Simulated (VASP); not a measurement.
A run of VASP 6.6.1 is set up as follows.

The input INCAR:

```
SYSTEM = Co
PREC = Accurate
ENCUT = 690
EDIFF = 1E-6
ISMEAR = -1
SIGMA = 0.05
LREAL = .FALSE.
LASPH = .TRUE.
NELM = 120
ALGO = Normal
ISIF = 2
LWAVE = .FALSE.
LCHARG = .FALSE.
GGA = PE
NBANDS = 24
GGA_COMPAT = .FALSE.
```

KPOINTS

```
Automatic mesh
0
G
  12 12 7
  0 0 0
```

Contents of POSCAR:

```
Co
1.0
    2.4873648738      0.0000000000      0.0000000000
   -1.2436824369      2.1541211692      0.0000000000
    0.0000000000      0.0000000000      4.0632895034
Co
2
Direct
    0.3333333333      0.6666666667      0.7401390000
    0.6666666667      0.3333333333      0.2598610000
```

Potentials or basis: VASP PAW PBE potentials, release 64 (Co_sv).

Command:

```sh
$ cat potpaw_PBE.64/Co_sv/POTCAR > POTCAR
$ mpirun -np 1 vasp_std > vasp.out
```

Task: Estimate the largest force.

Result: 0.601 eV/Å.

Task: What does it give for the pressure?

Result: -12.1 GPa.

Task: What does it give for the band gap on the k mesh?

Result: Zero (bands 17 and 18 overlap by 1.32 eV).

Stress tensor (GPa, compression positive):
```
-11.35   0.00   0.00
  0.00 -11.35   0.00
  0.00   0.00 -13.70
```

Caveat: the cell stands under tension; the run has no spin polarisation. Spin polarisation is off, so any magnetic state and its effect on volume and gap are missing.

The PBE single point behind this (2 atoms in its input) took 55 s (wall time) on one MPI rank of Intel Xeon Platinum 8259CL (Skylake/Cascade Lake). The host was shared with other jobs.
